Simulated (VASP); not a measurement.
# ScBSbP3 (Pmmm) in VASP: single point with PBE

Aim: the single point of ScBSbP3 with PBE.

Everything below comes from runs of VASP 6.6.1. Logs are shortened: lines on timing, memory, paths and dates and some standing lists are left out, and cuts for length are marked.

## (1) The cell of the first run

Symmetry: Pmmm, No. 47, orthorhombic system. Conventional cell: a = 4.047 Å, b = 4.848 Å, c = 8.484 Å, α = 90.00°, β = 90.00°, γ = 90.00°. Within 3.2 Å of Sc (site symmetry mmm) lie 2 P at 2.42 Å. B (site symmetry mmm) has 2 Sb at 2.02 Å within 2.7 Å. Within 2.7 Å of Sb (site symmetry mmm) lie 2 B at 2.02 Å. Within 3.1 Å of P (site symmetry mm2) lie 3 P at 2.35 to 2.41 Å and 1 Sb at 3.04 Å. Within 3.1 Å of P (site symmetry mmm) lie 4 P at 2.35 Å and 2 Sc at 2.42 Å.

The cell was generated, and may not be a known phase.

## (2) Single point, PBE

INCAR

```
ALGO     = Normal         # electronic algorithm
EDIFF    = 1E-6           # SCF threshold, eV
ENCUT    = 560            # plane-wave cutoff, eV
GGA      = PE             # functional
GGA_COMPAT= False        
ISIF     = 2              # what is computed and relaxed
ISMEAR   = 0              # smearing method
LASPH    = True           # aspherical terms in the spheres
LCHARG   = True           # write CHGCAR
LELF     = True           # ELF
LREAL    = False          # projectors in reciprocal space
LVHAR    = True         
LWAVE    = False          # write WAVECAR
NBANDS   = 31             # bands
NELM     = 120            # most SCF steps
PREC     = Accurate       # precision mode
SIGMA    = 0.1            # smearing width, eV
```

KPOINTS

```
k-points
0
Gamma
  10 8 6
```

POSCAR

```
ScBSbP3
1.0
    4.0468603896      0.0000000000      0.0000000000
    0.0000000000      4.8475196645      0.0000000000
    0.0000000000      0.0000000000      8.4842199601
Sc B Sb P
1 1 1 3
Direct
    0.0000000000      0.5000000000      0.5000000000
    0.0000000000      0.0000000000      0.0000000000
    0.5000000000      0.0000000000      0.0000000000
    0.5000000000      0.0000000000      0.3582631629
    0.5000000000      0.0000000000      0.6417368371
    0.0000000000      0.0000000000      0.5000000000
```

Potentials or basis: VASP PAW PBE potentials, release 64 (Sc_sv, B, Sb_d_GW, P).

Run with:

```sh
> cat potpaw_PBE.64/Sc_sv/POTCAR potpaw_PBE.64/B/POTCAR potpaw_PBE.64/Sb_d_GW/POTCAR potpaw_PBE.64/P/POTCAR > POTCAR
> mpirun -np 1 vasp_std > vasp.out
```

OUTCAR:

```text
EDIFF = 1E-6
   ENCUT = 560
   GGA = PE
   ISIF = 2
   ISMEAR = 0
   LASPH = True
   LREAL = False
   NELM = 120
   PREC = Accurate

 ion  position               nearest neighbor table
   1  0.000  0.500  0.500-   6 2.42   6 2.42
   2  0.000  0.000  0.000-   3 2.02   3 2.02
   3  0.500  0.000  0.000-   2 2.02   2 2.02   5 3.04   4 3.04
   4  0.500  0.000  0.358-   6 2.35   6 2.35   5 2.41   3 3.04
   5  0.500  0.000  0.642-   6 2.35   6 2.35   4 2.41   3 3.04
   6  0.000  0.000  0.500-   4 2.35   5 2.35   4 2.35   5 2.35   1 2.42   1 2.42

  LATTYP: Found a simple orthorhombic cell.
 ALAT       =     4.0468603896
 B/A-ratio  =     1.1978470216
 C/A-ratio  =     2.0964943545

  Lattice vectors:

 A1 = (   4.0468603896,   0.0000000000,   0.0000000000)
 A2 = (   0.0000000000,   4.8475196645,   0.0000000000)
 A3 = (   0.0000000000,   0.0000000000,   8.4842199601)

Analysis of symmetry for initial positions (statically):
=====================================================================
 Subroutine PRICEL returns:
 Original cell was already a primitive cell.

 Routine SETGRP: Setting up the symmetry group for a
 simple orthorhombic supercell.

 Subroutine GETGRP returns: Found  8 space group operations
 (whereof  8 operations were pure point group operations)
 out of a pool of  8 trial point group operations.

The static configuration has the point symmetry D_2h.

Analysis of symmetry for dynamics (positions and initial velocities):
=====================================================================
 Subroutine PRICEL returns:
 Original cell was already a primitive cell.

 Routine SETGRP: Setting up the symmetry group for a
 simple orthorhombic supercell.

 Subroutine GETGRP returns: Found  8 space group operations
 (whereof  8 operations were pure point group operations)
 out of a pool of  8 trial point group operations.

The dynamic configuration has the point symmetry D_2h.

 Subroutine INISYM returns: Found  8 space group operations
 (whereof  8 operations are pure point group operations),
 and found     1 'primitive' translations

----------------------------------------------------------------------------------------

                                     Primitive cell

  volume of cell :     166.4369

  direct lattice vectors                    reciprocal lattice vectors
     4.046860390  0.000000000  0.000000000     0.247105139  0.000000000  0.000000000
     0.000000000  4.847519665  0.000000000     0.000000000  0.206291066  0.000000000
     0.000000000  0.000000000  8.484219960     0.000000000  0.000000000  0.117865874

  length of vectors
     4.046860390  4.847519665  8.484219960     0.247105139  0.206291066  0.117865874

  position of ions in fractional coordinates (direct lattice)
     0.000000000  0.500000000  0.500000000
     0.000000000  0.000000000  0.000000000
     0.500000000  0.000000000  0.000000000
     0.500000000  0.000000000  0.358263163
     0.500000000  0.000000000  0.641736837
     0.000000000  0.000000000  0.500000000

  ion indices of the primitive-cell ions
   primitive index   ion index
                 1           1
                 2           2
                 3           3
                 4           4
                 5           5
                 6           6

----------------------------------------------------------------------------------------

 KPOINTS: k-points

Automatic generation of k-mesh.
 Grid dimensions read from file:
 generate k-points for:   10    8    6

 Generating k-lattice:

  Cartesian coordinates                     Fractional coordinates (reciprocal lattice)
     0.024710514  0.000000000  0.000000000     0.100000000  0.000000000  0.000000000
     0.000000000  0.025786383  0.000000000     0.000000000  0.125000000  0.000000000
     0.000000000  0.000000000  0.019644312     0.000000000  0.000000000  0.166666667

  Length of vectors
     0.024710514  0.025786383  0.019644312

  Shift w.r.t. Gamma in fractional coordinates (k-lattice)
     0.000000000  0.000000000  0.000000000

 Subroutine IBZKPT returns following result:
 ===========================================

 Found    120 irreducible k-points:

 Following reciprocal coordinates:
            Coordinates               Weight
  0.000000  0.000000  0.000000      1.000000
  0.100000  0.000000  0.000000      2.000000
  0.200000  0.000000  0.000000      2.000000
  0.300000  0.000000  0.000000      2.000000
  0.400000  0.000000  0.000000      2.000000
  0.500000  0.000000  0.000000      1.000000
[... 16 lines left out ...]
  0.400000  0.375000  0.000000      4.000000
  0.500000  0.375000  0.000000      2.000000
 [... further k-points ...]
   k-points           NKPTS =    120   k-points in BZ     NKDIM =    120   number of bands    NBANDS=     31
   number of dos      NEDOS =    301   number of ions     NIONS =      6
   total plane-waves  NPLWV =  89600
   dimension x,y,z NGX =    32 NGY =   40 NGZ =   70
   dimension x,y,z NGXF=    64 NGYF=   80 NGZF=  140
   ions per type =               1   1   1   3
   NGX,Y,Z   is equivalent  to a cutoff of  13.15, 13.72, 13.72 a.u.
   NGXF,Y,Z  is equivalent  to a cutoff of  26.29, 27.44, 27.43 a.u.
 SYSTEM =  unknown system
   PREC   = accura    normal or accurate (medium, high low for compatibility)
   ISTART =      0    job   : 0-new  1-cont  2-samecut
   ICHARG =      2    charge: 1-file 2-atom 10-const
   ISPIN  =      1    spin polarized calculation?
   LNONCOLLINEAR =      F non collinear calculations
   LSORBIT =      F    spin-orbit coupling
   LASPH  =      T    aspherical Exc in radial PAW
   ENCUT  =  560.0 eV  41.16 Ry    6.42 a.u.   7.81  9.35 16.37*2*pi/ulx,y,z
   NELM   =    120;   NELMIN=  2; NELMDL= -5     # of ELM steps
   EDIFF  = 0.1E-05   stopping-criterion for ELM
   LREAL  =      F    real-space projection
   EDIFFG = 0.1E-04   stopping-criterion for IOM
   NSW    =      0    number of steps for IOM
   IBRION =     -1    ionic relax: 0-MD 1-quasi-New 2-CG
   NFREE  =      0    steps in history (QN), initial steepest desc. (CG)
   ISIF   =      2    stress and relaxation
   ISYM   =      2    0-nonsym 1-usesym 2-fastsym
   POTIM  = 0.5000    time-step for ionic-motion
   TEBEG  =    0.0;   TEEND  =   0.0 temperature during run
   PSTRESS=    0.0 pullay stress
   NELECT =      44.0000    total number of electrons
   NUPDOWN=      -1.0000    fix difference up-down
   EMIN   =  10.00;   EMAX   =-10.00  energy-range for DOS
   EFERMI =   0.00;   METHOD = LEGACY
   ISMEAR =     0;   SIGMA  =   0.10  broadening in eV -4-tet -1-fermi 0-gaus
   EFERMI_NEDOS =   21; number of points for ismear=-14 and -15
   IALGO  =     38    algorithm
   IMIX   =      4    mixing-type and parameters
     AMIX     =   0.40;   BMIX     =  1.00
     AMIX_MAG =   1.60;   BMIX_MAG =  1.00
  volume/ion in A,a.u.               =      27.74       187.20
  Fermi-wavevector in a.u.,A,eV,Ry     =   1.050693  1.985522 15.020229  1.103956
  Thomas-Fermi vector in A             =   2.185706
   LORBIT       =      0    0 simple, 1 ext, 2 COOP (PROOUT), +10 PAW based schemes
   GGA     = PE    functional components
   LHFCALC =     F    Hartree Fock is set to
   AEXX    =    0.0000 exact exchange contribution
   IVDW    =     0    specifies the selected vdW correction
   LEPSILON=     F    determine dielectric tensor
   LRPA    =     F    only Hartree local field effects (RPA)
 non-spin polarized calculation
 Gauss-broadening in eV      SIGMA  =   0.10
  energy-cutoff  :      560.00
  volume of cell :      166.44
 maximum number of plane-waves:      5040
 NGX is ok and might be reduce to    32

 number of electron      44.0000005 magnetization

 Free energy of the ion-electron system (eV)
  ---------------------------------------------------
  ext. energy  EPLUGINS =         0.00000000
  ---------------------------------------------------
  free energy    TOTEN  =       -28.34823250 eV

  energy without entropy =      -28.33624327  energy(sigma->0) =      -28.34223788

 E-fermi :   2.8051     XC(G=0):  -8.1648

 val. band max:        2.7998385087   @ k =   0.0000   0.5000   0.0000
 cond. band min:       2.8089751299   @ k =   0.5000   0.0000   0.0000
 fundamental gap:      0.0091366212
 Fermi energy:         2.8051410363

 k-point     1 :       0.0000    0.0000    0.0000
  band No.  band energies     occupation
      1     -47.7602      2.00000
      2     -26.6261      2.00000
      3     -26.5656      2.00000
      4     -26.4708      2.00000
      5     -26.4682      2.00000
      6     -26.4667      2.00000
[... 23 lines left out ...]
     30       5.3642      0.00000
     31       6.2507      0.00000

 k-point     2 :       0.1000    0.0000    0.0000
  band No.  band energies     occupation
      1     -47.7601      2.00000
      2     -26.6264      2.00000
      3     -26.5655      2.00000
      4     -26.4708      2.00000
      5     -26.4681      2.00000
      6     -26.4672      2.00000
[... 23 lines left out ...]
     30       5.3767      0.00000
     31       6.2086      0.00000

 k-point     3 :       0.2000    0.0000    0.0000
  band No.  band energies     occupation
      1     -47.7599      2.00000
      2     -26.6275      2.00000
      3     -26.5651      2.00000
      4     -26.4707      2.00000
      5     -26.4687      2.00000
      6     -26.4681      2.00000
[... 23 lines left out ...]
     30       5.4247      0.00000
     31       5.9470      0.00000

 k-point     4 :       0.3000    0.0000    0.0000
  band No.  band energies     occupation
      1     -47.7596      2.00000
      2     -26.6287      2.00000
      3     -26.5645      2.00000
      4     -26.4706      2.00000
      5     -26.4704      2.00000
      6     -26.4681      2.00000
[... 23 lines left out ...]
     30       5.5124      0.00000
     31       5.9449      0.00000

 k-point     5 :       0.4000    0.0000    0.0000
  band No.  band energies     occupation
      1     -47.7593      2.00000
      2     -26.6297      2.00000
      3     -26.5641      2.00000
      4     -26.4719      2.00000
      5     -26.4706      2.00000
      6     -26.4681      2.00000
[... 23 lines left out ...]
     30       5.8660      0.00000
     31       6.2011      0.00000
[... 542 lines left out ...]
     30       5.7327      0.00000
     31       6.3092      0.00000

 k-point    22 :       0.3000    0.3750    0.0000
  band No.  band energies     occupation
      1     -47.7593      2.00000
      2     -26.6286      2.00000
      3     -26.5642      2.00000
      4     -26.4708      2.00000
      5     -26.4705      2.00000
      6     -26.4676      2.00000
[... 23 lines left out ...]
     30       5.9844      0.00000
     31       6.3649      0.00000

 k-point    23 :       0.4000    0.3750    0.0000
  band No.  band energies     occupation
      1     -47.7591      2.00000
      2     -26.6297      2.00000
      3     -26.5638      2.00000
      4     -26.4719      2.00000
      5     -26.4707      2.00000
      6     -26.4676      2.00000
[... 23 lines left out ...]
     30       6.1275      0.00000
     31       6.3901      0.00000

 k-point    24 :       0.5000    0.3750    0.0000
  band No.  band energies     occupation
      1     -47.7590      2.00000
      2     -26.6300      2.00000
      3     -26.5636      2.00000
      4     -26.4724      2.00000
      5     -26.4707      2.00000
      6     -26.4676      2.00000
[... 23 lines left out ...]
     30       6.1627      0.00000
     31       6.7838      0.00000

 [... further k-points ...]

------------------------ aborting loop because EDIFF is reached ----------------------------------------

  FORCE on cell =-STRESS in cart. coord.  units (eV):
  Direction    XX          YY          ZZ          XY          YZ          ZX
  --------------------------------------------------------------------------------------
  -------------------------------------------------------------------------------------
  Total       -0.1157912      0.0831938     -0.1146258      0.0000000      0.0000000      0.0000000
  in kB       -1.1146446      0.8008514     -1.1034258      0.0000000      0.0000000      0.0000000
  external PRESSURE =      -0.4724064 kB  Pullay stress =       0.0000000 kB

 VOLUME and BASIS-vectors are now :
 -----------------------------------------------------------------------------
  energy-cutoff  :      560.00
  volume of cell :      166.44
      direct lattice vectors                 reciprocal lattice vectors
     4.046860390  0.000000000  0.000000000     0.247105139  0.000000000  0.000000000
     0.000000000  4.847519665  0.000000000     0.000000000  0.206291066  0.000000000
     0.000000000  0.000000000  8.484219960     0.000000000  0.000000000  0.117865874

 POSITION                                       TOTAL-FORCE (eV/Angst)
 -----------------------------------------------------------------------------------
      0.00000      2.42376      4.24211         0.000000      0.000000      0.000000
      0.00000      0.00000      0.00000         0.000000      0.000000      0.000000
      2.02343      0.00000      0.00000         0.000000      0.000000      0.000000
      2.02343      0.00000      3.03958         0.000000      0.000000      0.050169
      2.02343      0.00000      5.44464        -0.000000      0.000000     -0.050169
      0.00000      0.00000      4.24211         0.000000      0.000000      0.000000
 -----------------------------------------------------------------------------------
    total drift:                                0.000000     -0.000000     -0.000000

  FREE ENERGIE OF THE ION-ELECTRON SYSTEM (eV)
  ---------------------------------------------------
  free  energy   TOTEN  =       -28.3482324978 eV

  energy  without entropy=      -28.3362432714  energy(sigma->0) =      -28.34223788
```

Wall time 11 min (1 thread of Intel Xeon Platinum 8488C (Sapphire Rapids), shared host); peak memory 0.89 GiB.

Results:

- Free energy: -28.3482 eV
- Pressure: 0.0 GPa
- Largest force: 0.050 eV/Å
- Band gap on the k mesh: zero (bands 22 and 23 overlap by 1.31 eV)

Forces in eV/Å, atoms in the order of the input:
```
Sc   0.000  0.000  0.000
B    0.000  0.000  0.000
Sb   0.000  0.000  0.000
P    0.000  0.000  0.050
P    0.000  0.000 -0.050
P    0.000  0.000  0.000
```

Levels at points of the mesh, in eV from the Fermi level:
```
           k point  band 18  band 19  band 20  band 21  band 22  band 23  band 24  band 25  band 26  band 27
(0.00, 0.00, 0.00)    -3.14    -2.15    -1.37    -1.23    -0.37    -0.23    -0.13     0.51     1.08     1.44
(0.50, 0.00, 0.00)    -2.31    -1.44    -0.10    -0.07     0.00     0.08     0.35     0.51     0.84     1.26
(0.00, 0.50, 0.00)    -3.09    -3.04    -1.67    -1.57    -1.00    -0.68    -0.01     0.81     1.16     1.93
(0.50, 0.50, 0.00)    -3.39    -1.47    -1.31    -0.93    -0.23     0.13     1.14     1.15     1.54     1.88
(0.00, 0.00, 0.50)    -2.36    -1.25    -1.17    -1.10    -0.64    -0.30     0.38     0.51     1.02     1.36
(0.50, 0.00, 0.50)    -2.31    -0.95    -0.62     0.24     0.62     0.73     0.73     0.78     1.20     1.30
(0.00, 0.50, 0.50)    -3.21    -1.69    -1.52    -1.21    -0.93    -0.53     0.20     0.66     1.16     1.92
(0.50, 0.50, 0.50)    -3.56    -1.86    -0.47    -0.47    -0.20     0.99     1.05     1.46     1.83     1.92
```

Caveat: spin-orbit coupling is left out, which moves the levels of the heavy elements.
